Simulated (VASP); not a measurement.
# ZrBr (R-3m) in VASP: notebook

The runs below take ZrBr through single point, with LDA.

All numbers are computed with VASP 6.6.1; they aren't measurements. Logs are shortened: lines on timing, memory, paths and dates and some standing lists are left out, and cuts for length are marked.

### 1 The cell of the first run

Symmetry: R-3m, No. 166, trigonal system. The conventional cell has a = 3.456 Å, b = 3.456 Å, c = 27.692 Å, α = 90.00°, β = 90.00°, γ = 120.00°. Zr (site symmetry 3m) has 3 Br at 2.70 Å and 9 Zr at 3.09 to 3.46 Å within 3.6 Å. Within 3.6 Å of Br (site symmetry 3m) lie 3 Zr at 2.70 Å and 6 Br at 3.46 Å.

### 2 Single point, LDA (23.87 Å³/atom)

INCAR

```
ALGO     = Normal         # electronic algorithm
EDIFF    = 1E-6           # SCF threshold, eV
ENCUT    = 520            # plane-wave cutoff, eV
GGA      = CA             # functional
ISIF     = 2              # what is computed and relaxed
ISMEAR   = -1             # smearing method
LASPH    = T              # aspherical terms in the spheres
LCHARG   = F              # write CHGCAR
LREAL    = F              # projectors in reciprocal space
LWAVE    = F              # write WAVECAR
NBANDS   = 27             # bands
NELM     = 100            # most SCF steps
PREC     = Accurate       # precision mode
SIGMA    = 0.02           # smearing width, eV
```

KPOINTS

```
k-points
0
Gamma
  10 10 10
```

POSCAR

```
ZrBr
1.0
    1.7278788722      0.9975913320      9.2305385518
   -1.7278788722      0.9975913320      9.2305385518
    0.0000000000     -1.9951826639      9.2305385518
Zr Br
2 2
Direct
    0.2092000000      0.2092000000      0.2092000000
    0.7908000000      0.7908000000      0.7908000000
    0.3917000000      0.3917000000      0.3917000000
    0.6083000000      0.6083000000      0.6083000000
```

Potentials or basis: VASP PAW LDA potentials, release 64 (Zr_sv, Br).

Started as:

```bash
cat potpaw_LDA.64/Zr_sv/POTCAR potpaw_LDA.64/Br/POTCAR > POTCAR
mpirun -np 1 vasp_std > vasp.out
```

OUTCAR:

```text
EDIFF = 1E-6
   ENCUT = 520
   GGA = CA
   ISIF = 2
   ISMEAR = -1
   LASPH = T
   LREAL = F
   NELM = 100
   PREC = Accurate

 ion  position               nearest neighbor table
   1  0.209  0.209  0.209-   4 2.70   4 2.70   4 2.70   2 3.09   2 3.09   2 3.09
   2  0.791  0.791  0.791-   3 2.70   3 2.70   3 2.70   1 3.09   1 3.09   1 3.09
   3  0.392  0.392  0.392-   2 2.70   2 2.70   2 2.70
   4  0.608  0.608  0.608-   1 2.70   1 2.70   1 2.70

  LATTYP: Found a trigonal (rhomboedric) cell.
 ALAT       =     9.4437066779
 COS(alpha) =     0.9330467589

  Lattice vectors:

 A1 = (   1.7278788722,   0.9975913320,   9.2305385518)
 A2 = (  -1.7278788722,   0.9975913320,   9.2305385518)
 A3 = (   0.0000000000,  -1.9951826639,   9.2305385518)

Analysis of symmetry for initial positions (statically):
=====================================================================
 Subroutine PRICEL returns:
 Original cell was already a primitive cell.

 Routine SETGRP: Setting up the symmetry group for a
 trigonal (rhombohedral) supercell.

 Subroutine GETGRP returns: Found 12 space group operations
 (whereof 12 operations were pure point group operations)
 out of a pool of 12 trial point group operations.

The static configuration has the point symmetry D_3d.

Analysis of symmetry for dynamics (positions and initial velocities):
=====================================================================
 Subroutine PRICEL returns:
 Original cell was already a primitive cell.

 Routine SETGRP: Setting up the symmetry group for a
 trigonal (rhombohedral) supercell.

 Subroutine GETGRP returns: Found 12 space group operations
 (whereof 12 operations were pure point group operations)
 out of a pool of 12 trial point group operations.

The dynamic configuration has the point symmetry D_3d.

 Subroutine INISYM returns: Found 12 space group operations
 (whereof 12 operations are pure point group operations),
 and found     1 'primitive' translations

----------------------------------------------------------------------------------------

                                     Primitive cell

  volume of cell :      95.4650

  direct lattice vectors                    reciprocal lattice vectors
     1.727878872  0.997591332  9.230538552     0.289372136  0.167069081  0.036112014
    -1.727878872  0.997591332  9.230538552    -0.289372136  0.167069081  0.036112014
     0.000000000 -1.995182664  9.230538552     0.000000000 -0.334138161  0.036112014

  length of vectors
     9.443706678  9.443706678  9.443706678     0.336083901  0.336083901  0.336083901

  position of ions in fractional coordinates (direct lattice)
     0.209200000  0.209200000  0.209200000
     0.790800000  0.790800000  0.790800000
     0.391700000  0.391700000  0.391700000
     0.608300000  0.608300000  0.608300000

  ion indices of the primitive-cell ions
   primitive index   ion index
                 1           1
                 2           2
                 3           3
                 4           4

----------------------------------------------------------------------------------------

 KPOINTS: k-points

Automatic generation of k-mesh.
 Grid dimensions read from file:
 generate k-points for:   10   10   10

 Generating k-lattice:

  Cartesian coordinates                     Fractional coordinates (reciprocal lattice)
     0.028937214  0.016706908  0.003611201     0.100000000  0.000000000  0.000000000
    -0.028937214  0.016706908  0.003611201     0.000000000  0.100000000  0.000000000
     0.000000000 -0.033413816  0.003611201    -0.000000000 -0.000000000  0.100000000

  Length of vectors
     0.033608390  0.033608390  0.033608390

  Shift w.r.t. Gamma in fractional coordinates (k-lattice)
     0.000000000  0.000000000  0.000000000

 Subroutine IBZKPT returns following result:
 ===========================================

 Found    116 irreducible k-points:

 Following reciprocal coordinates:
            Coordinates               Weight
  0.000000  0.000000  0.000000      1.000000
  0.100000 -0.000000  0.000000      6.000000
  0.200000 -0.000000  0.000000      6.000000
  0.300000 -0.000000  0.000000      6.000000
  0.400000  0.000000  0.000000      6.000000
  0.500000 -0.000000  0.000000      3.000000
[... 16 lines left out ...]
  0.300000  0.300000  0.000000      6.000000
  0.400000  0.300000  0.000000     12.000000
 [... further k-points ...]
   k-points           NKPTS =    116   k-points in BZ     NKDIM =    116   number of bands    NBANDS=     27
   number of dos      NEDOS =    301   number of ions     NIONS =      4
   total plane-waves  NPLWV = 343000
   dimension x,y,z NGX =    70 NGY =   70 NGZ =   70
   dimension x,y,z NGXF=   140 NGYF=  140 NGZF=  140
   ions per type =               2   2
   NGX,Y,Z   is equivalent  to a cutoff of  12.32, 12.32, 12.32 a.u.
   NGXF,Y,Z  is equivalent  to a cutoff of  24.65, 24.65, 24.65 a.u.
 SYSTEM =  unknown system
   PREC   = accura    normal or accurate (medium, high low for compatibility)
   ISTART =      0    job   : 0-new  1-cont  2-samecut
   ICHARG =      2    charge: 1-file 2-atom 10-const
   ISPIN  =      1    spin polarized calculation?
   LNONCOLLINEAR =      F non collinear calculations
   LSORBIT =      F    spin-orbit coupling
   LASPH  =      T    aspherical Exc in radial PAW
   ENCUT  =  520.0 eV  38.22 Ry    6.18 a.u.  17.56 17.56 17.56*2*pi/ulx,y,z
   NELM   =    100;   NELMIN=  2; NELMDL= -5     # of ELM steps
   EDIFF  = 0.1E-05   stopping-criterion for ELM
   LREAL  =      F    real-space projection
   EDIFFG = 0.1E-04   stopping-criterion for IOM
   NSW    =      0    number of steps for IOM
   IBRION =     -1    ionic relax: 0-MD 1-quasi-New 2-CG
   NFREE  =      0    steps in history (QN), initial steepest desc. (CG)
   ISIF   =      2    stress and relaxation
   ISYM   =      2    0-nonsym 1-usesym 2-fastsym
   POTIM  = 0.5000    time-step for ionic-motion
   TEBEG  =    0.0;   TEEND  =   0.0 temperature during run
   PSTRESS=    0.0 pullay stress
   NELECT =      38.0000    total number of electrons
   NUPDOWN=      -1.0000    fix difference up-down
   EMIN   =  10.00;   EMAX   =-10.00  energy-range for DOS
   EFERMI =   0.00;   METHOD = LEGACY
   ISMEAR =    -1;   SIGMA  =   0.02  broadening in eV -4-tet -1-fermi 0-gaus
   EFERMI_NEDOS =   21; number of points for ismear=-14 and -15
   IALGO  =     38    algorithm
   IMIX   =      4    mixing-type and parameters
     AMIX     =   0.40;   BMIX     =  1.00
     AMIX_MAG =   1.60;   BMIX_MAG =  1.00
  volume/ion in A,a.u.               =      23.87       161.06
  Fermi-wavevector in a.u.,A,eV,Ry     =   1.204263  2.275727 19.731835  1.450249
  Thomas-Fermi vector in A             =   2.339993
   LORBIT       =      0    0 simple, 1 ext, 2 COOP (PROOUT), +10 PAW based schemes
   GGA     = CA    functional components
   LHFCALC =     F    Hartree Fock is set to
   AEXX    =    0.0000 exact exchange contribution
   IVDW    =     0    specifies the selected vdW correction
   LEPSILON=     F    determine dielectric tensor
   LRPA    =     F    only Hartree local field effects (RPA)
 non-spin polarized calculation
  energy-cutoff  :      520.00
  volume of cell :       95.47
 maximum number of plane-waves:      2599
   NGX = 35   NGY = 35   NGZ = 35

 number of electron      38.0000001 magnetization

 Free energy of the ion-electron system (eV)
  ---------------------------------------------------
  ext. energy  EPLUGINS =         0.00000000
  ---------------------------------------------------
  free energy    TOTEN  =       -27.07042838 eV

  energy without entropy =      -27.06805920  energy(sigma->0) =      -27.06924379

 E-fermi :   7.0334     XC(G=0): -10.4356

 val. band max:        7.0308289763   @ k =   0.5000   0.5000   0.0000
 cond. band min:       7.0771012708   @ k =  -0.4000   0.2000   0.2000
 fundamental gap:      0.0462722945
 Fermi energy:         7.0333914194

 k-point     1 :       0.0000    0.0000    0.0000
  band No.  band energies     occupation
      1     -42.0852      2.00000
      2     -41.9807      2.00000
      3     -20.6428      2.00000
      4     -20.1113      2.00000
      5     -20.0635      2.00000
      6     -20.0635      2.00000
[... 19 lines left out ...]
     26      10.3162      0.00000
     27      10.3165      0.00000

 k-point     2 :       0.1000   -0.0000    0.0000
  band No.  band energies     occupation
      1     -42.0792      2.00000
      2     -41.9792      2.00000
      3     -20.6260      2.00000
      4     -20.1814      2.00000
      5     -20.0766      2.00000
      6     -20.0354      2.00000
[... 19 lines left out ...]
     26       9.9651      0.00000
     27      10.4204      0.00000

 k-point     3 :       0.2000   -0.0000    0.0000
  band No.  band energies     occupation
      1     -42.0629      2.00000
      2     -41.9759      2.00000
      3     -20.5837      2.00000
      4     -20.2998      2.00000
      5     -20.1095      2.00000
      6     -20.0854      2.00000
[... 19 lines left out ...]
     26      10.3076      0.00000
     27      10.6218      0.00000

 k-point     4 :       0.3000   -0.0000    0.0000
  band No.  band energies     occupation
      1     -42.0410      2.00000
      2     -41.9734      2.00000
      3     -20.5440      2.00000
      4     -20.4234      2.00000
      5     -20.1765      2.00000
      6     -20.1484      2.00000
[... 19 lines left out ...]
     26      10.7693      0.00000
     27      10.9987      0.00000
[... 516 lines left out ...]
      4     -20.4284      2.00000
      5     -20.2942      2.00000
      6     -20.0955      2.00000
[... 19 lines left out ...]
     26      10.8214      0.00000
     27      11.1948      0.00000

 k-point    23 :       0.3000    0.3000    0.0000
  band No.  band energies     occupation
      1     -42.0410      2.00000
      2     -41.9734      2.00000
      3     -20.5440      2.00000
      4     -20.4235      2.00000
      5     -20.1764      2.00000
      6     -20.1484      2.00000
[... 19 lines left out ...]
     26      10.8449      0.00000
     27      11.4829      0.00000

 k-point    24 :       0.4000    0.3000    0.0000
  band No.  band energies     occupation
      1     -42.0273      2.00000
      2     -41.9735      2.00000
      3     -20.5306      2.00000
      4     -20.4685      2.00000
      5     -20.2496      2.00000
      6     -20.1371      2.00000
[... 19 lines left out ...]
     26      10.7503      0.00000
     27      11.7056      0.00000

 [... further k-points ...]

------------------------ aborting loop because EDIFF is reached ----------------------------------------

  FORCE on cell =-STRESS in cart. coord.  units (eV):
  Direction    XX          YY          ZZ          XY          YZ          ZX
  --------------------------------------------------------------------------------------
  -------------------------------------------------------------------------------------
  Total        0.0294803      0.0294803      0.3299017      0.0000000      0.0000000     -0.0000000
  in kB        0.4947646      0.4947646      5.5366991      0.0000000      0.0000000     -0.0000000
  external PRESSURE =       2.1754095 kB  Pullay stress =       0.0000000 kB

 VOLUME and BASIS-vectors are now :
 -----------------------------------------------------------------------------
  energy-cutoff  :      520.00
  volume of cell :       95.47
      direct lattice vectors                 reciprocal lattice vectors
     1.727878872  0.997591332  9.230538552     0.289372136  0.167069081  0.036112014
    -1.727878872  0.997591332  9.230538552    -0.289372136  0.167069081  0.036112014
     0.000000000 -1.995182664  9.230538552     0.000000000 -0.334138161  0.036112014

 POSITION                                       TOTAL-FORCE (eV/Angst)
 -----------------------------------------------------------------------------------
      0.00000      0.00000      5.79309         0.000000     -0.000000     -0.495842
      0.00000      0.00000     21.89853         0.000000      0.000000      0.495842
      0.00000      0.00000     10.84681         0.000000     -0.000000     -0.273365
      0.00000      0.00000     16.84481         0.000000      0.000000      0.273365
 -----------------------------------------------------------------------------------
    total drift:                                0.000000     -0.000000      0.000000

  FREE ENERGIE OF THE ION-ELECTRON SYSTEM (eV)
  ---------------------------------------------------
  free  energy   TOTEN  =       -27.0704283798 eV

  energy  without entropy=      -27.0680592040  energy(sigma->0) =      -27.06924379
```

It took 62 min on 1 thread of AMD EPYC 9755, shared host; peak memory 0.63 GiB.

Results:

| Property | Result |
| --- | --- |
| Free energy | -27.0704 eV |
| Pressure | 0.2 GPa |
| Largest force | 0.496 eV/Å |
| Band gap on the k mesh | zero (bands 19 and 20 overlap by 0.30 eV) |

Forces on the atoms (eV/Å):
```
Zr   0.000  0.000 -0.496
Zr   0.000  0.000  0.496
Br   0.000  0.000 -0.273
Br   0.000  0.000  0.273
```

### 3 Single point, LDA (24.61 Å³/atom)

This run uses another cell than the first one, of 24.61 Å³/atom.

INCAR

```
PREC     = Accurate       # precision mode
ENCUT    = 520            # plane-wave cutoff, eV
EDIFF    = 1E-7           # SCF threshold, eV
ISMEAR   = -1             # smearing method
SIGMA    = 0.02           # smearing width, eV
LREAL    = False          # projectors in reciprocal space
LASPH    = True           # aspherical terms in the spheres
NELM     = 80             # most SCF steps
ALGO     = Normal         # electronic algorithm
ISIF     = 2              # what is computed and relaxed
LWAVE    = False          # write WAVECAR
LCHARG   = False          # write CHGCAR
GGA      = CA             # functional
NBANDS   = 27             # bands
```

KPOINTS

```
Automatic mesh
0
Gamma
  10 10 10
```

POSCAR

```
ZrBr
1.0
    1.7456933122      1.0078765037      9.3257054519
   -1.7456933122      1.0078765037      9.3257054519
    0.0000000000     -2.0157530075      9.3257054519
Zr Br
2 2
Direct
    0.2092000000      0.2092000000      0.2092000000
    0.7908000000      0.7908000000      0.7908000000
    0.3917000000      0.3917000000      0.3917000000
    0.6083000000      0.6083000000      0.6083000000
```

Potentials or basis: VASP PAW LDA potentials, release 64 (Zr_sv, Br).

Started as:

```bash
cat potpaw_LDA.64/Zr_sv/POTCAR potpaw_LDA.64/Br/POTCAR > POTCAR
mpirun -np 1 vasp_std > vasp.out
```

Wall time 64 min (1 thread of AMD EPYC 9755, shared host); peak memory 0.66 GiB.

It converged, with:

```yaml
Free_energy: -27.0506 eV
Pressure: -2.3 GPa
Largest_force: 0.467 eV/Å
Band_gap_on_the_k_mesh: zero (bands 19 and 20 overlap by 0.28 eV)
```

Forces in eV/Å, atoms in the order of the input:
```
Zr   0.000  0.000 -0.467
Zr   0.000  0.000  0.467
Br   0.000  0.000  0.006
Br   0.000  0.000 -0.006
```

Levels at points of the mesh, in eV from the Fermi level:
| k point | band 17 | band 18 | band 19 | band 20 | band 21 | band 22 |
| --- | --- | --- | --- | --- | --- | --- |
| (0.00, 0.00, 0.00) | -2.58 | -1.39 | 0.27 | 0.27 | 0.59 | 0.93 |
| (0.50, 0.00, 0.00) | -2.05 | -1.21 | -1.10 | -0.01 | 1.05 | 2.91 |
| (0.50, 0.50, 0.00) | -2.21 | -1.07 | -0.96 | 0.00 | 0.96 | 3.05 |
| (0.50, 0.50, 0.50) | -1.87 | -1.86 | 0.25 | 0.25 | 0.61 | 0.97 |

[end of part 1 of 2]

The gap in the log of VASP goes by the Fermi energy; the results here count the filled bands.